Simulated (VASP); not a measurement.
# InGeCl5 (P4/mmm) in VASP: notebook

Aim: see how the results for InGeCl5 move with the level of theory and the settings. Levels: PBEsol, r2SCAN+rVV10. Tasks: single point.

Program: VASP 6.6.1. These are calculated values, not measurements. Logs are shortened: lines on timing, memory, paths and dates and some standing lists are left out, and cuts for length are marked.

## 1. The cell of the first run

Symmetry: P4/mmm, No. 123, tetragonal system. The conventional cell has a = 4.569 Å, b = 4.569 Å, c = 7.066 Å, α = 90.00°, β = 90.00°, γ = 90.00°. Within 4.0 Å of In (site symmetry 4/mmm) lie 12 Cl at 3.04 to 3.23 Å. Within 3.6 Å of Ge (site symmetry 4/mmm) lie 10 Cl at 2.75 to 3.53 Å. Cl (site symmetry 2mm) has 2 Ge at 2.75 Å and 2 In at 3.04 Å and 7 Cl at 3.04 to 3.23 Å within 3.6 Å. Within 4.0 Å of Cl (site symmetry 4/mmm) lie 8 Cl at 3.04 Å and 4 In at 3.23 Å and 2 Ge at 3.53 Å.

## 2. Single point, PBEsol

INCAR reads:

```
PREC = Accurate
ENCUT = 520
EDIFF = 1E-7
ISMEAR = -1
SIGMA = 0.03
LREAL = False
LASPH = True
NELM = 60
ALGO = Normal
ISIF = 2
LWAVE = False
LCHARG = False
GGA = PS
NBANDS = 40
```

KPOINTS reads:

```
Automatic mesh
0
Gamma
  4 4 4
```

POSCAR reads:

```
InGeCl5
1.0
    4.5688513396      0.0000000000      0.0000000000
    0.0000000000      4.5688513396      0.0000000000
    0.0000000000      0.0000000000      7.0662102169
In Ge Cl
1 1 5
Direct
    0.5000000000      0.5000000000      0.0000000000
    0.0000000000      0.0000000000      0.5000000000
    0.0000000000      0.5000000000      0.2830982234
    0.0000000000      0.5000000000      0.7169017766
    0.5000000000      0.0000000000      0.2830982234
    0.5000000000      0.0000000000      0.7169017766
    0.0000000000      0.0000000000      0.0000000000
```

Potentials or basis: VASP PAW PBE potentials, release 64 (In_d, Ge_d, Cl).

Run with:

```sh
cat potpaw_PBE.64/In_d/POTCAR potpaw_PBE.64/Ge_d/POTCAR potpaw_PBE.64/Cl/POTCAR > POTCAR
mpirun -np 1 vasp_std > vasp.out
```

OUTCAR:

```text
PREC = Accurate
   ENCUT = 520
   EDIFF = 1E-7
   ISMEAR = -1
   LREAL = False
   LASPH = True
   NELM = 60
   ISIF = 2
   GGA = PS

 ion  position               nearest neighbor table
   1  0.500  0.500  0.000-   3 3.04   4 3.04   5 3.04   6 3.04   5 3.04   6 3.04   3 3.04   4 3.04
                             7 3.23   7 3.23   7 3.23   7 3.23
   2  0.000  0.000  0.500-   3 2.75   4 2.75   5 2.75   6 2.75   3 2.75   4 2.75   5 2.75   6 2.75

   3  0.000  0.500  0.283-   2 2.75   2 2.75   1 3.04   1 3.04
   4  0.000  0.500  0.717-   2 2.75   2 2.75   1 3.04   1 3.04
   5  0.500  0.000  0.283-   2 2.75   2 2.75   1 3.04   1 3.04
   6  0.500  0.000  0.717-   2 2.75   2 2.75   1 3.04   1 3.04
   7  0.000  0.000  0.000-   1 3.23   1 3.23   1 3.23   1 3.23

  LATTYP: Found a simple tetragonal cell.
 ALAT       =     4.5688513396
 C/A-ratio  =     1.5466054138

  Lattice vectors:

 A1 = (   4.5688513396,   0.0000000000,   0.0000000000)
 A2 = (   0.0000000000,   4.5688513396,   0.0000000000)
 A3 = (   0.0000000000,   0.0000000000,   7.0662102169)

Analysis of symmetry for initial positions (statically):
=====================================================================
 Subroutine PRICEL returns:
 Original cell was already a primitive cell.

 Routine SETGRP: Setting up the symmetry group for a
 simple tetragonal supercell.

 Subroutine GETGRP returns: Found 16 space group operations
 (whereof 16 operations were pure point group operations)
 out of a pool of 16 trial point group operations.

The static configuration has the point symmetry D_4h.

Analysis of symmetry for dynamics (positions and initial velocities):
=====================================================================
 Subroutine PRICEL returns:
 Original cell was already a primitive cell.

 Routine SETGRP: Setting up the symmetry group for a
 simple tetragonal supercell.

 Subroutine GETGRP returns: Found 16 space group operations
 (whereof 16 operations were pure point group operations)
 out of a pool of 16 trial point group operations.

The dynamic configuration has the point symmetry D_4h.

 Subroutine INISYM returns: Found 16 space group operations
 (whereof 16 operations are pure point group operations),
 and found     1 'primitive' translations

----------------------------------------------------------------------------------------

[... 97 lines left out ...]
   EDIFFG = 0.1E-05   stopping-criterion for IOM
   NSW    =      0    number of steps for IOM
   IBRION =     -1    ionic relax: 0-MD 1-quasi-New 2-CG
   NFREE  =      0    steps in history (QN), initial steepest desc. (CG)
   ISIF   =      2    stress and relaxation
   ISYM   =      2    0-nonsym 1-usesym 2-fastsym
   POTIM  = 0.5000    time-step for ionic-motion
   TEBEG  =    0.0;   TEEND  =   0.0 temperature during run
   PSTRESS=    0.0 pullay stress
   NELECT =      62.0000    total number of electrons
   NUPDOWN=      -1.0000    fix difference up-down
   EMIN   =  10.00;   EMAX   =-10.00  energy-range for DOS
   EFERMI =   0.00;   METHOD = LEGACY
   ISMEAR =    -1;   SIGMA  =   0.03  broadening in eV -4-tet -1-fermi 0-gaus
   EFERMI_NEDOS =   21; number of points for ismear=-14 and -15
   IALGO  =     38    algorithm
   IMIX   =      4    mixing-type and parameters
     AMIX     =   0.40;   BMIX     =  1.00
     AMIX_MAG =   1.60;   BMIX_MAG =  1.00
  volume/ion in A,a.u.               =      21.07       142.20
  Fermi-wavevector in a.u.,A,eV,Ry     =   1.226324  2.317416 20.461398  1.503870
  Thomas-Fermi vector in A             =   2.361329
   LORBIT       =      0    0 simple, 1 ext, 2 COOP (PROOUT), +10 PAW based schemes
   GGA     = PS    functional components
   LHFCALC =     F    Hartree Fock is set to
   AEXX    =    0.0000 exact exchange contribution
   IVDW    =     0    specifies the selected vdW correction
   LEPSILON=     F    determine dielectric tensor
   LRPA    =     F    only Hartree local field effects (RPA)
 non-spin polarized calculation
  energy-cutoff  :      520.00
  volume of cell :      147.50
 maximum number of plane-waves:      3996
 NGX is ok and might be reduce to    36

 number of electron      62.0000002 magnetization

 Free energy of the ion-electron system (eV)
  ---------------------------------------------------
  ext. energy  EPLUGINS =         0.00000000
  ---------------------------------------------------
  free energy    TOTEN  =       -20.76909195 eV

  energy without entropy =      -20.75433471  energy(sigma->0) =      -20.76171333

 E-fermi :   3.6703     XC(G=0): -10.0386

 val. band max:        3.6444703819   @ k =   0.5000   0.0000   0.2500
 cond. band min:       3.6882940562   @ k =   0.5000   0.0000   0.0000
 fundamental gap:      0.0438236743
 Fermi energy:         3.6702833877

 k-point     1 :       0.0000    0.0000    0.0000
  band No.  band energies     occupation
      1     -20.5526      2.00000
      2     -20.5492      2.00000
      3     -20.5492      2.00000
      4     -20.5480      2.00000
      5     -20.5465      2.00000
      6     -11.8184      2.00000
[... 763 lines left out ...]
     39      12.3227      0.00000
     40      13.6251      0.00000

------------------------ aborting loop because EDIFF is reached ----------------------------------------

  FORCE on cell =-STRESS in cart. coord.  units (eV):
  Direction    XX          YY          ZZ          XY          YZ          ZX
  --------------------------------------------------------------------------------------
  -------------------------------------------------------------------------------------
  Total       -0.0353137     -0.0353137     -0.0212993      0.0000000      0.0000000      0.0000000
  in kB       -0.3835776     -0.3835776     -0.2313531      0.0000000      0.0000000      0.0000000
  external PRESSURE =      -0.3328361 kB  Pullay stress =       0.0000000 kB

 VOLUME and BASIS-vectors are now :
 -----------------------------------------------------------------------------
  energy-cutoff  :      520.00
  volume of cell :      147.50
      direct lattice vectors                 reciprocal lattice vectors
     4.568851340  0.000000000  0.000000000     0.218873394  0.000000000  0.000000000
     0.000000000  4.568851340  0.000000000     0.000000000  0.218873394  0.000000000
     0.000000000  0.000000000  7.066210217     0.000000000  0.000000000  0.141518575

 POSITION                                       TOTAL-FORCE (eV/Angst)
 -----------------------------------------------------------------------------------
      2.28443      2.28443      0.00000        -0.000000     -0.000000      0.000000
      0.00000      0.00000      3.53311        -0.000000     -0.000000      0.000000
      0.00000      2.28443      2.00043         0.000000     -0.000000      0.001562
      0.00000      2.28443      5.06578        -0.000000     -0.000000     -0.001562
      2.28443      0.00000      2.00043        -0.000000      0.000000      0.001562
      2.28443      0.00000      5.06578         0.000000      0.000000     -0.001562
      0.00000      0.00000      0.00000        -0.000000     -0.000000      0.000000
 -----------------------------------------------------------------------------------
    total drift:                                0.000000      0.000000      0.000000

  FREE ENERGIE OF THE ION-ELECTRON SYSTEM (eV)
  ---------------------------------------------------
  free  energy   TOTEN  =       -20.7690919538 eV

  energy  without entropy=      -20.7543347097  energy(sigma->0) =      -20.76171333
```

stdout:

```text
POSCAR found type information on POSCAR InGeCl
 POSCAR found :  3 types and       7 ions
 scaLAPACK will be used
 -----------------------------------------------------------------------------
|                                                                             |
|                                                                             |
|     You enforced a specific xc type in the INCAR file but a different       |
|     I HOPE YOU KNOW WHAT YOU ARE DOING!                                     |
|                                                                             |
 -----------------------------------------------------------------------------

 LDA part: xc-table for (Slater+PW92), standard interpolation
 POSCAR, INCAR and KPOINTS ok, starting setup
 FFT: planning ... GRIDC
 FFT: planning ... GRID_SOFT
 FFT: planning ... GRID
 WAVECAR not read
 entering main loop
```

Wall time 2.4 min (1 thread of AMD EPYC 7R13 (Zen 3), shared host); peak memory 0.26 GiB.

What came out:

```yaml
Free_energy: -20.7691 eV
Pressure: 0.0 GPa
Band_gap_on_the_k_mesh: zero (bands 31 and 32 overlap by 0.72 eV)
```

Levels at points of the mesh, in eV from the Fermi level:
```tsv
k point	band 28	band 29	band 30	band 31	band 32	band 33	band 34	band 35
(0.00, 0.00, 0.00)	-1.19	-0.98	-0.97	-0.97	-0.41	3.35	4.11	4.11
(0.50, 0.00, 0.00)	-1.42	-1.03	-0.46	0.02	0.42	4.37	4.42	4.47
(0.50, 0.50, 0.00)	-0.78	-0.76	-0.73	-0.67	-0.51	4.08	4.08	5.30
(0.00, 0.00, 0.50)	-1.40	-0.81	-0.81	-0.30	0.25	2.41	3.80	3.80
(0.50, 0.00, 0.50)	-0.94	-0.78	-0.08	0.06	0.78	4.02	4.21	4.40
(0.50, 0.50, 0.50)	-0.52	-0.28	-0.07	-0.07	0.63	4.08	4.08	4.78
```

Caveat: the PAW data sets were made with another functional, which shifts forces and pressure a little; spin-orbit coupling is left out, which moves the levels of the heavy elements.

## 3. Single point, r2SCAN+rVV10

This run uses another cell than the first one, of 21.51 Å³/atom.

POSCAR reads:

```
InGeCl5
1.0
    4.5890824729      0.0000000000      0.0000000000
    0.0000000000      4.5890824729      0.0000000000
    0.0000000000      0.0000000000      7.1483802880
In Ge Cl
1 1 5
Direct
    0.5000000000      0.5000000000      0.0000000000
    0.0000000000      0.0000000000      0.5000000000
    0.0000000000      0.5000000000      0.2812643740
    0.0000000000      0.5000000000      0.7187356260
    0.5000000000      0.0000000000      0.2812643740
    0.5000000000      0.0000000000      0.7187356260
    0.0000000000      0.0000000000      0.0000000000
```

INCAR.step1 reads:

```
ALGO     = Normal         # electronic algorithm
EDIFF    = 1E-4           # SCF threshold, eV
ENCUT    = 520            # plane-wave cutoff, eV
GGA      = PE             # functional
ISMEAR   = -1             # smearing method
LASPH    = True           # aspherical terms in the spheres
LCHARG   = False          # write CHGCAR
LREAL    = False          # projectors in reciprocal space
LWAVE    = True           # write WAVECAR
NBANDS   = 40             # bands
NELM     = 60             # most SCF steps
PREC     = Accurate       # precision mode
SIGMA    = 0.03           # smearing width, eV
```

INCAR.step2 reads:

```
ALGO     = Normal         # electronic algorithm
BPARAM   = 11.95        
CPARAM   = 0.0093       
EDIFF    = 1E-6           # SCF threshold, eV
ENCUT    = 520            # plane-wave cutoff, eV
ISIF     = 2              # what is computed and relaxed
ISMEAR   = -1             # smearing method
ISTART   = 1            
IVDW_NL  = 2            
LASPH    = True           # aspherical terms in the spheres
LCHARG   = True           # write CHGCAR
LELF     = True           # ELF
LMIXTAU  = True         
LREAL    = False          # projectors in reciprocal space
LUSE_VDW = True         
LVHAR    = True         
LWAVE    = False          # write WAVECAR
METAGGA  = R2SCAN         # meta-GGA
NBANDS   = 40             # bands
NELM     = 60             # most SCF steps
PREC     = Accurate       # precision mode
SIGMA    = 0.03           # smearing width, eV
```

KPOINTS reads:

```
k-points
0
Gamma
  6 6 4
```

Potentials or basis: VASP PAW PBE potentials, release 64 (In_d, Ge_d, Cl).

Run with:

```sh
cat potpaw_PBE.64/In_d/POTCAR potpaw_PBE.64/Ge_d/POTCAR potpaw_PBE.64/Cl/POTCAR > POTCAR
cp INCAR.step1 INCAR
mpirun -np 1 vasp_std > vasp.out
cp INCAR.step2 INCAR
mpirun -np 1 vasp_std > vasp.out
```

Wall time 12 min (1 thread of AMD EPYC 7R13 (Zen 3), shared host); peak memory 0.59 GiB.

Results (log left out):

* Free energy: -68.4913 eV
* Pressure: -0.1 GPa
* Largest force: 0.008 eV/Å
* Band gap on the k mesh: zero (bands 31 and 32 overlap by 0.76 eV)

Forces in eV/Å, atoms in the order of the input:
```
In   0.000  0.000  0.000
Ge   0.000  0.000  0.000
Cl   0.000  0.000  0.008
Cl   0.000  0.000 -0.008
Cl   0.000  0.000  0.008
Cl   0.000  0.000 -0.008
Cl   0.000  0.000  0.000
```

Levels at points of the mesh, in eV from the Fermi level:
| k point | band 27 | band 28 | band 29 | band 30 | band 31 | band 32 | band 33 | band 34 | band 35 | band 36 |
| --- | --- | --- | --- | --- | --- | --- | --- | --- | --- | --- |
| (0.00, 0.00, 0.00) | -1.61 | -1.18 | -1.16 | -1.11 | -1.11 | -0.29 | 3.63 | 4.34 | 4.34 | 4.83 |
| (0.50, 0.00, 0.00) | -1.69 | -1.44 | -1.09 | -0.53 | -0.04 | 0.49 | 4.63 | 4.73 | 4.75 | 4.83 |
| (0.50, 0.50, 0.00) | -0.88 | -0.85 | -0.83 | -0.74 | -0.68 | -0.67 | 4.37 | 4.37 | 5.54 | 6.41 |
| (0.00, 0.00, 0.50) | -1.51 | -1.51 | -0.88 | -0.88 | -0.31 | 0.24 | 2.81 | 4.07 | 4.07 | 4.22 |
| (0.50, 0.00, 0.50) | -2.26 | -0.96 | -0.85 | -0.19 | 0.03 | 0.79 | 4.28 | 4.52 | 4.67 | 5.15 |
| (0.50, 0.50, 0.50) | -0.87 | -0.68 | -0.24 | -0.21 | -0.21 | 0.60 | 4.41 | 4.41 | 5.14 | 5.39 |

Caveat: the PAW data sets were made with another functional, which shifts forces and pressure a little; spin-orbit coupling is left out, which moves the levels of the heavy elements.

The gap in the log of VASP goes by the Fermi energy; the results here count the filled bands.